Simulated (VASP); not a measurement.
# Pt4WS2 (an interface model) in VASP: single point with LDA

Aim: the single point of Pt4WS2 (an interface model) with LDA.

Everything below comes from runs of VASP 6.6.1. Logs are shortened: lines on timing, memory, paths and dates and some standing lists are left out, and cuts for length are marked.

## (1) The cell of the first run

The cell holds layers of an interface, 21 atoms: a = 5.414 Å, b = 5.414 Å, c = 24.336 Å, α = 90.00°, β = 90.00°, γ = 120.00°.

## (2) Single point, LDA

INCAR reads:

```
SYSTEM = Pt4WS2
  PREC = Accurate
  ENCUT = 400
  EDIFF = 1E-6
  ISMEAR = 1
  SIGMA = 0.1
  LREAL = .False.
  LASPH = .True.
  NELM = 120
  ALGO = Normal
  ISIF = 2
  LWAVE = .False.
  LCHARG = .False.
  LDIPOL = .True.
  IDIPOL = 3
  DIPOL = 0.5 0.5 0.494
  GGA = CA
  NBANDS = 115
  GGA_COMPAT = .False.
  NELMDL = -8
```

KPOINTS reads:

```
regular mesh
0
Gamma
  6 6 1
  0 0 0
```

POSCAR reads:

```
Pt4WS2
1.0
    0.0000000285      5.4140564815      0.0000000000
   -4.6887104647     -2.7070282161      0.0000000000
    0.0000000000      0.0000000000     24.3359038248
Pt S W
12 6 3
Direct
    0.0000000000      0.0000000000      0.2876408475
    1.0000000000      0.5000000000      0.2876408475
    0.5000000000      1.0000000000      0.2876408475
    0.5000000000      0.5000000000      0.2876408475
    0.3333433328      0.1651395891      0.3827579795
    0.3317962563      0.6666566672      0.3827579795
    0.8333333333      0.1666666667      0.3809459923
    0.8348604109      0.6682037437      0.3827579795
    0.6680523211      0.3350314593      0.4760775254
    0.6649685407      0.8330208618      0.4760775254
    0.1669791382      0.3319476789      0.4760775254
    0.1666666667      0.8333333333      0.4835463672
    0.8333333333      0.1666666667      0.5790130372
    0.5000000000      0.5000000000      0.5791225538
    0.1666666667      0.8333333333      0.5788646239
    0.8333333333      0.1666666667      0.7079689906
    0.5000000000      0.5000000000      0.7080279909
    0.1666666667      0.8333333333      0.7076066192
    0.1666985283      0.4993231063      0.6436470237
    0.8326245780      0.8333014717      0.6436470237
    0.5006768937      0.1673754220      0.6436470237
```

Potentials or basis: VASP PAW LDA potentials, release 64 (Pt, S, W_sv).

Started as:

```console
$ cat potpaw_LDA.64/Pt/POTCAR potpaw_LDA.64/S/POTCAR potpaw_LDA.64/W_sv/POTCAR > POTCAR
$ mpirun -np 1 vasp_std > vasp.out
```

OUTCAR:

```text
SYSTEM = Pt4WS2
   PREC = Accurate
   ENCUT = 400
   EDIFF = 1E-6
   ISMEAR = 1
   LREAL = .False.
   LASPH = .True.
   NELM = 120
   ISIF = 2
   GGA = CA
   NELMDL = -8

 ion  position               nearest neighbor table
   1  0.000  0.000  0.288-   4 2.71   4 2.71   2 2.71   2 2.71   3 2.71   3 2.71   7 2.76   8 2.79
                             5 2.79
   2  0.000  0.500  0.288-   3 2.71   3 2.71   1 2.71   1 2.71   4 2.71   4 2.71   7 2.76   6 2.79
                             8 2.79
   3  0.500  0.000  0.288-   2 2.71   2 2.71   4 2.71   4 2.71   1 2.71   1 2.71   7 2.76   5 2.79
                             6 2.79
   4  0.500  0.500  0.288-   1 2.71   1 2.71   3 2.71   3 2.71   2 2.71   2 2.71   5 2.80   8 2.80
                             6 2.80
   5  0.333  0.165  0.383-   8 2.69   6 2.69   7 2.70   7 2.71   8 2.72   6 2.72  11 2.76   9 2.76
                             3 2.79   1 2.79   4 2.80  12 2.90
   6  0.332  0.667  0.383-   5 2.69   8 2.69   7 2.70   7 2.71   5 2.72   8 2.72  10 2.76  11 2.76
                             2 2.79   3 2.79   4 2.80  12 2.90
   7  0.833  0.167  0.381-   5 2.70   6 2.70   8 2.70   8 2.71   6 2.71   5 2.71   2 2.76   3 2.76
                             1 2.76   9 2.79  10 2.79  11 2.79
   8  0.835  0.668  0.383-   5 2.69   6 2.69   7 2.70   7 2.71   5 2.72   6 2.72   9 2.76  10 2.76
                             1 2.79   2 2.79   4 2.80  12 2.90
   9  0.668  0.335  0.476-  10 2.70  11 2.70  12 2.70  10 2.71  11 2.71  12 2.72   8 2.76   5 2.76
                             7 2.79  13 2.95  14 2.95
  10  0.665  0.833  0.476-  11 2.70   9 2.70  12 2.70  11 2.71   9 2.71  12 2.72   6 2.76   8 2.76
                             7 2.79  13 2.95  14 2.95
  11  0.167  0.332  0.476-  10 2.70   9 2.70  12 2.70  10 2.71   9 2.71  12 2.72   5 2.76   6 2.76
                             7 2.79  13 2.95  14 2.95
  12  0.167  0.833  0.484-  15 2.32  10 2.70   9 2.70  11 2.70  11 2.72   9 2.72  10 2.72   6 2.90
                             5 2.90   8 2.90
  13  0.833  0.167  0.579-  21 2.39  19 2.39  20 2.39   9 2.95  10 2.95  11 2.95
  14  0.500  0.500  0.579-  20 2.39  21 2.39  19 2.39  10 2.95  11 2.95   9 2.95
  15  0.167  0.833  0.579-  12 2.32  19 2.40  21 2.40  20 2.40
  16  0.833  0.167  0.708-  21 2.39  19 2.39  20 2.39
  17  0.500  0.500  0.708-  20 2.39  21 2.39  19 2.39
  18  0.167  0.833  0.708-  19 2.39  21 2.39  20 2.39
  19  0.167  0.499  0.644-  18 2.39  16 2.39  17 2.39  14 2.39  13 2.39  15 2.40  20 3.12  21 3.12
                            20 3.12  21 3.12  21 3.13  20 3.13
  20  0.833  0.833  0.644-  18 2.39  16 2.39  17 2.39  14 2.39  13 2.39  15 2.40  21 3.12  19 3.12
                            19 3.12  21 3.12  21 3.13  19 3.13
  21  0.501  0.167  0.644-  18 2.39  16 2.39  17 2.39  14 2.39  13 2.39  15 2.40  20 3.12  19 3.12
                            19 3.12  20 3.12  19 3.13  20 3.13

  LATTYP: Found a hexagonal cell.
 ALAT       =     5.4140564815
 C/A-ratio  =     4.4949482718

  Lattice vectors:

 A1 = (   0.0000000285,   5.4140564815,   0.0000000000)
 A2 = (  -4.6887104647,  -2.7070282161,   0.0000000000)
 A3 = (   0.0000000000,   0.0000000000,  24.3359038248)

Analysis of symmetry for initial positions (statically):
=====================================================================
 Subroutine PRICEL returns:
 Original cell was already a primitive cell.

 Routine SETGRP: Setting up the symmetry group for a
 hexagonal supercell.

 Subroutine GETGRP returns: Found  3 space group operations
 (whereof  1 operations were pure point group operations)
 out of a pool of 24 trial point group operations.

The static configuration has the point symmetry C_1 .
 The point group associated with its full space group is C_3 .

Analysis of symmetry for dynamics (positions and initial velocities):
=====================================================================
 Subroutine PRICEL returns:
 Original cell was already a primitive cell.

 Routine SETGRP: Setting up the symmetry group for a
 hexagonal supercell.

 Subroutine GETGRP returns: Found  3 space group operations
 (whereof  1 operations were pure point group operations)
 out of a pool of 24 trial point group operations.

The dynamic configuration has the point symmetry C_1 .
 The point group associated with its full space group is C_3 .

 Subroutine INISYM returns: Found  3 space group operations
 (whereof  1 operations are pure point group operations),
 and found     1 'primitive' translations

----------------------------------------------------------------------------------------

                                     Primitive cell

  volume of cell :     617.7655

  direct lattice vectors                    reciprocal lattice vectors
     0.000000029  5.414056482  0.000000000    -0.106639128  0.184704391  0.000000000
    -4.688710465 -2.707028216  0.000000000    -0.213278259  0.000000001  0.000000000
     0.000000000  0.000000000 24.335903825     0.000000000  0.000000000  0.041091550

  length of vectors
     5.414056482  5.414056481 24.335903825     0.213278259  0.213278259  0.041091550

  position of ions in fractional coordinates (direct lattice)
     0.000000000  0.000000000  0.287640848
     0.000000000  0.500000000  0.287640848
     0.500000000  1.000000000  0.287640848
     0.500000000  0.500000000  0.287640848
     0.333343333  0.165139589  0.382757979
     0.331796256  0.666656667  0.382757979
[... 13 lines left out ...]
     0.832624578  0.833301472  0.643647024
     0.500676894  0.167375422  0.643647024

  ion indices of the primitive-cell ions
   primitive index   ion index
                 1           1
                 2           2
                 3           3
                 4           4
                 5           5
                 6           6
[... 13 lines left out ...]
                20          20
                21          21

----------------------------------------------------------------------------------------

 KPOINTS: regular mesh

Automatic generation of k-mesh.
 Grid dimensions read from file:
 generate k-points for:    6    6    1

 Generating k-lattice:

  Cartesian coordinates                     Fractional coordinates (reciprocal lattice)
    -0.017773188  0.030784065  0.000000000     0.166666667  0.000000000  0.000000000
    -0.035546376  0.000000000  0.000000000     0.000000000  0.166666667  0.000000000
     0.000000000  0.000000000  0.041091550     0.000000000  0.000000000  1.000000000

  Length of vectors
     0.035546376  0.035546376  0.041091550

  Shift w.r.t. Gamma in fractional coordinates (k-lattice)
     0.000000000  0.000000000  0.000000000

 Subroutine IBZKPT returns following result:
 ===========================================

 Found      8 irreducible k-points:

 Following reciprocal coordinates:
            Coordinates               Weight
  0.000000  0.000000  0.000000      1.000000
  0.166667 -0.000000  0.000000      6.000000
  0.333333  0.000000  0.000000      6.000000
  0.500000  0.000000  0.000000      3.000000
  0.166667  0.166667  0.000000      6.000000
  0.333333  0.166667  0.000000      6.000000
 -0.333333  0.500000  0.000000      6.000000
  0.333333  0.333333  0.000000      2.000000
   k-points           NKPTS =      8   k-points in BZ     NKDIM =      8   number of bands    NBANDS=    115
   number of dos      NEDOS =    301   number of ions     NIONS =     21
   total plane-waves  NPLWV = 207360
   dimension x,y,z NGX =    36 NGY =   36 NGZ =  160
   dimension x,y,z NGXF=    72 NGYF=   72 NGZF=  320
   ions per type =              12   6   3
   NGX,Y,Z   is equivalent  to a cutoff of  11.05, 11.05, 10.93 a.u.
   NGXF,Y,Z  is equivalent  to a cutoff of  22.11, 22.11, 21.86 a.u.
 SYSTEM =  Pt4WS2
   PREC   = accura    normal or accurate (medium, high low for compatibility)
   ISTART =      0    job   : 0-new  1-cont  2-samecut
   ICHARG =      2    charge: 1-file 2-atom 10-const
   ISPIN  =      1    spin polarized calculation?
   LNONCOLLINEAR =      F non collinear calculations
   LSORBIT =      F    spin-orbit coupling
   LASPH  =      T    aspherical Exc in radial PAW
   ENCUT  =  400.0 eV  29.40 Ry    5.42 a.u.   8.83  8.83 39.69*2*pi/ulx,y,z
   NELM   =    120;   NELMIN=  2; NELMDL= -8     # of ELM steps
   EDIFF  = 0.1E-05   stopping-criterion for ELM
   LREAL  =      F    real-space projection
   EDIFFG = 0.1E-04   stopping-criterion for IOM
   NSW    =      0    number of steps for IOM
   IBRION =     -1    ionic relax: 0-MD 1-quasi-New 2-CG
   NFREE  =      0    steps in history (QN), initial steepest desc. (CG)
   ISIF   =      2    stress and relaxation
   ISYM   =      2    0-nonsym 1-usesym 2-fastsym
   POTIM  = 0.5000    time-step for ionic-motion
   TEBEG  =    0.0;   TEEND  =   0.0 temperature during run
   PSTRESS=    0.0 pullay stress
   NELECT =     198.0000    total number of electrons
   NUPDOWN=      -1.0000    fix difference up-down
   EMIN   =  10.00;   EMAX   =-10.00  energy-range for DOS
   EFERMI =   0.00;   METHOD = LEGACY
   ISMEAR =     1;   SIGMA  =   0.10  broadening in eV -4-tet -1-fermi 0-gaus
   EFERMI_NEDOS =   21; number of points for ismear=-14 and -15
   IALGO  =     38    algorithm
   IMIX   =      4    mixing-type and parameters
     AMIX     =   0.40;   BMIX     =  1.00
     AMIX_MAG =   1.60;   BMIX_MAG =  1.00
  volume/ion in A,a.u.               =      29.42       198.52
  Fermi-wavevector in a.u.,A,eV,Ry     =   1.120354  2.117162 17.077944  1.255193
  Thomas-Fermi vector in A             =   2.257000
   LORBIT       =      0    0 simple, 1 ext, 2 COOP (PROOUT), +10 PAW based schemes
   GGA     = CA    functional components
   LHFCALC =     F    Hartree Fock is set to
   AEXX    =    0.0000 exact exchange contribution
   IVDW    =     0    specifies the selected vdW correction
   LEPSILON=     F    determine dielectric tensor
   LRPA    =     F    only Hartree local field effects (RPA)
 non-spin polarized calculation
 Methfessel and Paxton  Order N= 1 SIGMA  =   0.10
  energy-cutoff  :      400.00
  volume of cell :      617.77
 maximum number of plane-waves:     11247
   NGX = 17   NGY = 17   NGZ = 79

 dipolmoment           0.000000      0.000000      0.055555 electrons x Angstroem

 number of electron     198.0000007 magnetization

 dipolmoment           0.000000      0.000000     -0.147672 electrons x Angstroem

 Free energy of the ion-electron system (eV)
  ---------------------------------------------------
  ext. energy  EPLUGINS =         0.00000000
  ---------------------------------------------------
  free energy    TOTEN  =      -163.68086150 eV

  energy without entropy =     -163.66320214  energy(sigma->0) =     -163.67497504

 E-fermi :   2.5858     XC(G=0):  -7.3918

 val. band max:        2.5803736832   @ k =   0.1667  -0.0000   0.0000
 cond. band min:       2.5874872843   @ k =   0.3333   0.0000   0.0000
 fundamental gap:      0.0071136012
 Fermi energy:         2.5858243515

 k-point     1 :       0.0000    0.0000    0.0000
  band No.  band energies     occupation
      1     -71.6215      2.00000
      2     -71.5959      2.00000
      3     -71.5959      2.00000
      4     -36.2776      2.00000
      5     -36.2709      2.00000
      6     -36.2332      2.00000
[... 103 lines left out ...]
    110       4.8783      0.00000
    111       4.8783      0.00000
[... 796 lines left out ...]
    110       4.5017     -0.00000
    111       4.5022     -0.00000
 [bands above 111 left out]

------------------------ aborting loop because EDIFF is reached ----------------------------------------

 vacuum level on the upper side and lower side of the slab       (xc-potential included)        -0.745         0.315

  FORCE on cell =-STRESS in cart. coord.  units (eV):
  Direction    XX          YY          ZZ          XY          YZ          ZX
  --------------------------------------------------------------------------------------
  -------------------------------------------------------------------------------------
  Total       -7.6118378     -7.6118378      0.6001762      0.0000004     -0.0000000      0.0000000
  in kB      -19.7413311    -19.7413311      1.5565593      0.0000010     -0.0000000      0.0000000
  external PRESSURE =     -12.6420343 kB  Pullay stress =       0.0000000 kB

 VOLUME and BASIS-vectors are now :
 -----------------------------------------------------------------------------
  energy-cutoff  :      400.00
  volume of cell :      617.77
      direct lattice vectors                 reciprocal lattice vectors
     0.000000029  5.414056482  0.000000000    -0.106639128  0.184704391  0.000000000
    -4.688710465 -2.707028216  0.000000000    -0.213278259  0.000000001  0.000000000
     0.000000000  0.000000000 24.335903825     0.000000000  0.000000000  0.041091550

 POSITION                                       TOTAL-FORCE (eV/Angst)
 -----------------------------------------------------------------------------------
      0.00000      0.00000      7.00000         0.027716      0.052018      0.050808
     -2.34436     -1.35351      7.00000        -0.058907     -0.002006      0.050808
      0.00000      2.70703      7.00000         0.031191     -0.050012      0.050808
     -2.34436      1.35351      7.00000         0.000000      0.000000     -0.194339
     -0.77429      1.35770      9.31476         0.002736      0.000485     -0.002829
     -3.12576     -0.00829      9.31476        -0.000948     -0.002612     -0.002829
[... 13 lines left out ...]
     -3.90711      2.25211     15.66373         0.006640     -0.015034      0.035452
     -0.78477      2.25760     15.66373        -0.016340      0.001767      0.035452
 -----------------------------------------------------------------------------------
    total drift:                                0.000003     -0.000002     -0.001586

  FREE ENERGIE OF THE ION-ELECTRON SYSTEM (eV)
  ---------------------------------------------------
  free  energy   TOTEN  =      -163.6808614989 eV

  energy  without entropy=     -163.6632021371  energy(sigma->0) =     -163.67497504

 vacuum level on the upper side and lower side of the slab         7.574         8.642
```

Run time: 38 min. Hardware: 1 thread of Oxide Virtual Turin-like, shared host; peak memory 0.52 GiB.

What came out:

```
Free energy            : -163.6809 eV
Largest force          : 0.194 eV/Å
Band gap on the k mesh : zero (bands 99 and 100 overlap by 0.99 eV)
```

Forces on the atoms (eV/Å):
```
Pt   0.028  0.052  0.051
Pt  -0.059 -0.002  0.051
Pt   0.031 -0.050  0.051
Pt   0.000  0.000 -0.194
Pt   0.003  0.000 -0.003
Pt  -0.001 -0.003 -0.003
Pt   0.000  0.000 -0.024
Pt  -0.002  0.002 -0.003
Pt   0.001  0.006  0.020
Pt  -0.006 -0.002  0.020
Pt   0.005 -0.004  0.020
Pt   0.000  0.000  0.000
S    0.000  0.000 -0.070
S    0.000  0.000 -0.050
S    0.000  0.000 -0.083
S    0.000  0.000  0.046
S    0.000  0.000  0.037
S    0.000  0.000  0.028
W    0.010  0.013  0.035
W    0.007 -0.015  0.035
W   -0.016  0.002  0.035
```

Caveat: spin-orbit coupling is left out, which moves the levels of the heavy elements.
